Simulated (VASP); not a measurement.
# CsPbCl3 (Pm-3m) in VASP: further runs

CsPbCl3 is run at these levels: PBEsol, LDA; tasks: single point, relaxation of cell and atoms.

All numbers are computed with VASP 6.6.1; they aren't measurements. Logs are shortened: lines on timing, memory, paths and dates and some standing lists are left out, and cuts for length are marked.

## (1) The cell of the first run

The structure is cubic, space group Pm-3m (No. 221). The conventional cell has a = 5.619 Å, b = 5.619 Å, c = 5.619 Å, α = 90.00°, β = 90.00°, γ = 90.00°. Cs (site symmetry m-3m) has 12 Cl at 3.97 Å and 8 Pb at 4.87 Å within 5.2 Å. Pb (site symmetry m-3m) has 6 Cl at 2.81 Å within 3.7 Å. Within 3.7 Å of Cl (site symmetry 4/mmm) lie 2 Pb at 2.81 Å.

## (2) Single point, PBEsol

INCAR

```
PREC     = Accurate       # precision mode
ENCUT    = 520            # plane-wave cutoff, eV
EDIFF    = 1E-7           # SCF threshold, eV
ISMEAR   = 0              # smearing method
SIGMA    = 0.01           # smearing width, eV
LREAL    = False          # projectors in reciprocal space
LASPH    = True           # aspherical terms in the spheres
NELM     = 100            # most SCF steps
ALGO     = Normal         # electronic algorithm
ISIF     = 2              # what is computed and relaxed
LWAVE    = False          # write WAVECAR
LCHARG   = True           # write CHGCAR
GGA      = PS             # functional
LELF     = True           # ELF
LVHAR    = True         
NBANDS   = 30             # bands
```

KPOINTS

```
regular mesh
0
Gamma
  6 6 6
```

POSCAR

```
CsPbCl3
1.0
    5.6186547203      0.0000000000      0.0000000000
    0.0000000000      5.6186547203      0.0000000000
    0.0000000000      0.0000000000      5.6186547203
Cs Pb Cl
1 1 3
Direct
    0.5000000000      0.5000000000      0.5000000000
    0.0000000000      0.0000000000      0.0000000000
    0.5000000000      0.0000000000      0.0000000000
    0.0000000000      0.5000000000      0.0000000000
    0.0000000000      0.0000000000      0.5000000000
```

Potentials or basis: VASP PAW PBE potentials, release 64 (Cs_sv, Pb_d, Cl).

Command:

```
> cat potpaw_PBE.64/Cs_sv/POTCAR potpaw_PBE.64/Pb_d/POTCAR potpaw_PBE.64/Cl/POTCAR > POTCAR
> mpirun -np 1 vasp_std > vasp.out
```

OUTCAR:

```text
PREC = Accurate
   ENCUT = 520
   EDIFF = 1E-7
   ISMEAR = 0
   LREAL = False
   LASPH = True
   NELM = 100
   ISIF = 2
   GGA = PS

 ion  position               nearest neighbor table
   1  0.500  0.500  0.500-
   2  0.000  0.000  0.000-   3 2.81   4 2.81   5 2.81   5 2.81   4 2.81   3 2.81
   3  0.500  0.000  0.000-   2 2.81   2 2.81
   4  0.000  0.500  0.000-   2 2.81   2 2.81
   5  0.000  0.000  0.500-   2 2.81   2 2.81

  LATTYP: Found a simple cubic cell.
 ALAT       =     5.6186547203

  Lattice vectors:

 A1 = (   5.6186547203,   0.0000000000,   0.0000000000)
 A2 = (   0.0000000000,   5.6186547203,   0.0000000000)
 A3 = (   0.0000000000,   0.0000000000,   5.6186547203)

Analysis of symmetry for initial positions (statically):
=====================================================================
 Subroutine PRICEL returns:
 Original cell was already a primitive cell.

 Routine SETGRP: Setting up the symmetry group for a
 simple cubic supercell.

 Subroutine GETGRP returns: Found 48 space group operations
 (whereof 48 operations were pure point group operations)
 out of a pool of 48 trial point group operations.

The static configuration has the point symmetry O_h .

Analysis of symmetry for dynamics (positions and initial velocities):
=====================================================================
 Subroutine PRICEL returns:
 Original cell was already a primitive cell.

 Routine SETGRP: Setting up the symmetry group for a
 simple cubic supercell.

 Subroutine GETGRP returns: Found 48 space group operations
 (whereof 48 operations were pure point group operations)
 out of a pool of 48 trial point group operations.

The dynamic configuration has the point symmetry O_h .

 Subroutine INISYM returns: Found 48 space group operations
 (whereof 48 operations are pure point group operations),
 and found     1 'primitive' translations

----------------------------------------------------------------------------------------

                                     Primitive cell

  volume of cell :     177.3769

  direct lattice vectors                    reciprocal lattice vectors
     5.618654720  0.000000000  0.000000000     0.177978546  0.000000000  0.000000000
     0.000000000  5.618654720  0.000000000     0.000000000  0.177978546  0.000000000
     0.000000000  0.000000000  5.618654720     0.000000000  0.000000000  0.177978546

  length of vectors
     5.618654720  5.618654720  5.618654720     0.177978546  0.177978546  0.177978546

  position of ions in fractional coordinates (direct lattice)
     0.500000000  0.500000000  0.500000000
     0.000000000  0.000000000  0.000000000
     0.500000000  0.000000000  0.000000000
     0.000000000  0.500000000  0.000000000
     0.000000000  0.000000000  0.500000000

  ion indices of the primitive-cell ions
   primitive index   ion index
                 1           1
                 2           2
                 3           3
                 4           4
                 5           5

----------------------------------------------------------------------------------------

 KPOINTS: regular mesh

Automatic generation of k-mesh.
 Grid dimensions read from file:
 generate k-points for:    6    6    6

 Generating k-lattice:

  Cartesian coordinates                     Fractional coordinates (reciprocal lattice)
     0.029663091  0.000000000  0.000000000     0.166666667  0.000000000  0.000000000
     0.000000000  0.029663091  0.000000000     0.000000000  0.166666667  0.000000000
     0.000000000  0.000000000  0.029663091     0.000000000  0.000000000  0.166666667

  Length of vectors
     0.029663091  0.029663091  0.029663091

  Shift w.r.t. Gamma in fractional coordinates (k-lattice)
     0.000000000  0.000000000  0.000000000

 Subroutine IBZKPT returns following result:
 ===========================================

 Found     20 irreducible k-points:

 Following reciprocal coordinates:
            Coordinates               Weight
  0.000000  0.000000  0.000000      1.000000
  0.166667  0.000000  0.000000      6.000000
  0.333333  0.000000  0.000000      6.000000
  0.500000  0.000000  0.000000      3.000000
  0.166667  0.166667  0.000000     12.000000
  0.333333  0.166667  0.000000     24.000000
[... 12 lines left out ...]
  0.500000  0.500000  0.333333      6.000000
  0.500000  0.500000  0.500000      1.000000
   k-points           NKPTS =     20   k-points in BZ     NKDIM =     20   number of bands    NBANDS=     30
   number of dos      NEDOS =    301   number of ions     NIONS =      5
   total plane-waves  NPLWV =  74088
   dimension x,y,z NGX =    42 NGY =   42 NGZ =   42
   dimension x,y,z NGXF=    84 NGYF=   84 NGZF=   84
   ions per type =               1   1   3
   NGX,Y,Z   is equivalent  to a cutoff of  12.43, 12.43, 12.43 a.u.
   NGXF,Y,Z  is equivalent  to a cutoff of  24.85, 24.85, 24.85 a.u.
 SYSTEM =  unknown system
   PREC   = accura    normal or accurate (medium, high low for compatibility)
   ISTART =      0    job   : 0-new  1-cont  2-samecut
   ICHARG =      2    charge: 1-file 2-atom 10-const
   ISPIN  =      1    spin polarized calculation?
   LNONCOLLINEAR =      F non collinear calculations
   LSORBIT =      F    spin-orbit coupling
   LASPH  =      T    aspherical Exc in radial PAW
   ENCUT  =  520.0 eV  38.22 Ry    6.18 a.u.  10.45 10.45 10.45*2*pi/ulx,y,z
   NELM   =    100;   NELMIN=  2; NELMDL= -5     # of ELM steps
   EDIFF  = 0.1E-06   stopping-criterion for ELM
   LREAL  =      F    real-space projection
   EDIFFG = 0.1E-05   stopping-criterion for IOM
   NSW    =      0    number of steps for IOM
   IBRION =     -1    ionic relax: 0-MD 1-quasi-New 2-CG
   NFREE  =      0    steps in history (QN), initial steepest desc. (CG)
   ISIF   =      2    stress and relaxation
   ISYM   =      2    0-nonsym 1-usesym 2-fastsym
   POTIM  = 0.5000    time-step for ionic-motion
   TEBEG  =    0.0;   TEEND  =   0.0 temperature during run
   PSTRESS=    0.0 pullay stress
   NELECT =      44.0000    total number of electrons
   NUPDOWN=      -1.0000    fix difference up-down
   EMIN   =  10.00;   EMAX   =-10.00  energy-range for DOS
   EFERMI =   0.00;   METHOD = LEGACY
   ISMEAR =     0;   SIGMA  =   0.01  broadening in eV -4-tet -1-fermi 0-gaus
   EFERMI_NEDOS =   21; number of points for ismear=-14 and -15
   IALGO  =     38    algorithm
   IMIX   =      4    mixing-type and parameters
     AMIX     =   0.40;   BMIX     =  1.00
     AMIX_MAG =   1.60;   BMIX_MAG =  1.00
  volume/ion in A,a.u.               =      35.48       239.40
  Fermi-wavevector in a.u.,A,eV,Ry     =   1.028632  1.943833 14.396105  1.058084
  Thomas-Fermi vector in A             =   2.162638
   LORBIT       =      0    0 simple, 1 ext, 2 COOP (PROOUT), +10 PAW based schemes
   GGA     = PS    functional components
   LHFCALC =     F    Hartree Fock is set to
   AEXX    =    0.0000 exact exchange contribution
   IVDW    =     0    specifies the selected vdW correction
   LEPSILON=     F    determine dielectric tensor
   LRPA    =     F    only Hartree local field effects (RPA)
 non-spin polarized calculation
 Gauss-broadening in eV      SIGMA  =   0.01
  energy-cutoff  :      520.00
  volume of cell :      177.38
 maximum number of plane-waves:      4801
 NGX is ok and might be reduce to    42
   NGX = 21   NGY = 21   NGZ = 21

 number of electron      44.0000009 magnetization

 Free energy of the ion-electron system (eV)
  ---------------------------------------------------
  ext. energy  EPLUGINS =         0.00000000
  ---------------------------------------------------
  free energy    TOTEN  =       -18.38205939 eV

  energy without entropy =      -18.38205939  energy(sigma->0) =      -18.38205939

 E-fermi :   1.7051     XC(G=0):  -7.9765

 val. band max:        1.6197894444   @ k =   0.5000   0.5000   0.5000
 cond. band min:       3.4589504591   @ k =   0.5000   0.5000   0.5000
 fundamental gap:      1.8391610147
 Fermi energy:         1.7050949614

 k-point     1 :       0.0000    0.0000    0.0000
  band No.  band energies     occupation
      1     -19.6880      2.00000
      2     -15.1159      2.00000
      3     -15.1159      2.00000
      4     -14.8715      2.00000
      5     -14.8715      2.00000
      6     -14.8715      2.00000
[... 22 lines left out ...]
     29       7.7092      0.00000
     30       7.7092      0.00000

 k-point     2 :       0.1667    0.0000    0.0000
  band No.  band energies     occupation
      1     -19.6874      2.00000
      2     -15.1159      2.00000
      3     -15.0908      2.00000
      4     -14.8719      2.00000
      5     -14.8719      2.00000
      6     -14.8715      2.00000
[... 22 lines left out ...]
     29       6.9840      0.00000
     30       7.7526      0.00000

 k-point     3 :       0.3333    0.0000    0.0000
  band No.  band energies     occupation
      1     -19.6864      2.00000
      2     -15.1157      2.00000
      3     -15.0389      2.00000
      4     -14.8726      2.00000
      5     -14.8726      2.00000
      6     -14.8715      2.00000
[... 22 lines left out ...]
     29       7.1242      0.00000
     30       8.1021      0.00000

 k-point     4 :       0.5000    0.0000    0.0000
  band No.  band energies     occupation
      1     -19.6858      2.00000
      2     -15.1157      2.00000
      3     -15.0122      2.00000
      4     -14.8730      2.00000
      5     -14.8730      2.00000
      6     -14.8715      2.00000
[... 22 lines left out ...]
     29       7.3263      0.00000
     30       8.4463      0.00000

 k-point     5 :       0.1667    0.1667    0.0000
  band No.  band energies     occupation
      1     -19.6869      2.00000
      2     -15.1036      2.00000
      3     -15.0772      2.00000
      4     -14.8723      2.00000
      5     -14.8719      2.00000
      6     -14.8719      2.00000
[... 22 lines left out ...]
     29       7.0235      0.00000
     30       7.6136      0.00000
[... 394 lines left out ...]
     29       7.6593      0.00000
     30       7.9758      0.00000

 k-point    18 :       0.5000    0.3333    0.3333
  band No.  band energies     occupation
      1     -19.6833      2.00000
      2     -14.9905      2.00000
      3     -14.9587      2.00000
      4     -14.8741      2.00000
      5     -14.8741      2.00000
      6     -14.8737      2.00000
[... 22 lines left out ...]
     29       7.4533      0.00000
     30       7.8686      0.00000

 k-point    19 :       0.5000    0.5000    0.3333
  band No.  band energies     occupation
      1     -19.6829      2.00000
      2     -14.9750      2.00000
      3     -14.9413      2.00000
      4     -14.8745      2.00000
      5     -14.8741      2.00000
      6     -14.8741      2.00000
[... 22 lines left out ...]
     29       7.2740      0.00000
     30       8.0705      0.00000

 k-point    20 :       0.5000    0.5000    0.5000
  band No.  band energies     occupation
      1     -19.6825      2.00000
      2     -14.9413      2.00000
      3     -14.9413      2.00000
      4     -14.8745      2.00000
      5     -14.8745      2.00000
      6     -14.8745      2.00000
[... 22 lines left out ...]
     29       7.1639      0.00000
     30       8.4148      0.00000

------------------------ aborting loop because EDIFF is reached ----------------------------------------

  FORCE on cell =-STRESS in cart. coord.  units (eV):
  Direction    XX          YY          ZZ          XY          YZ          ZX
  --------------------------------------------------------------------------------------
  -------------------------------------------------------------------------------------
  Total       -0.0337837     -0.0337837     -0.0337837      0.0000000      0.0000000      0.0000000
  in kB       -0.3051556     -0.3051556     -0.3051556      0.0000000      0.0000000      0.0000000
  external PRESSURE =      -0.3051556 kB  Pullay stress =       0.0000000 kB

 VOLUME and BASIS-vectors are now :
 -----------------------------------------------------------------------------
  energy-cutoff  :      520.00
  volume of cell :      177.38
      direct lattice vectors                 reciprocal lattice vectors
     5.618654720  0.000000000  0.000000000     0.177978546  0.000000000  0.000000000
     0.000000000  5.618654720  0.000000000     0.000000000  0.177978546  0.000000000
     0.000000000  0.000000000  5.618654720     0.000000000  0.000000000  0.177978546

 POSITION                                       TOTAL-FORCE (eV/Angst)
 -----------------------------------------------------------------------------------
      2.80933      2.80933      2.80933         0.000000      0.000000      0.000000
      0.00000      0.00000      0.00000         0.000000      0.000000      0.000000
      2.80933      0.00000      0.00000         0.000000      0.000000      0.000000
      0.00000      2.80933      0.00000         0.000000      0.000000      0.000000
      0.00000      0.00000      2.80933         0.000000      0.000000      0.000000
 -----------------------------------------------------------------------------------
    total drift:                                0.000000      0.000000     -0.000000

  FREE ENERGIE OF THE ION-ELECTRON SYSTEM (eV)
  ---------------------------------------------------
  free  energy   TOTEN  =       -18.3820593944 eV

  energy  without entropy=      -18.3820593944  energy(sigma->0) =      -18.38205939
```

Run time: 76 s. Hardware: 1 thread of AMD EPYC 9R14 (Zen 4), shared host; peak memory 0.28 GiB.

What came out:

| Property | Result |
| --- | --- |
| Free energy | -18.3821 eV |
| Pressure | 0.0 GPa |
| Band gap on the k mesh | 1.84 eV, direct |

Caveat: the PAW data sets were made with another functional, which shifts forces and pressure a little; spin-orbit coupling is left out, which moves the levels of the heavy elements. A hybrid or GW would open this gap; PBEsol tends to underestimate it.

(Continued in part 2 of 2.)
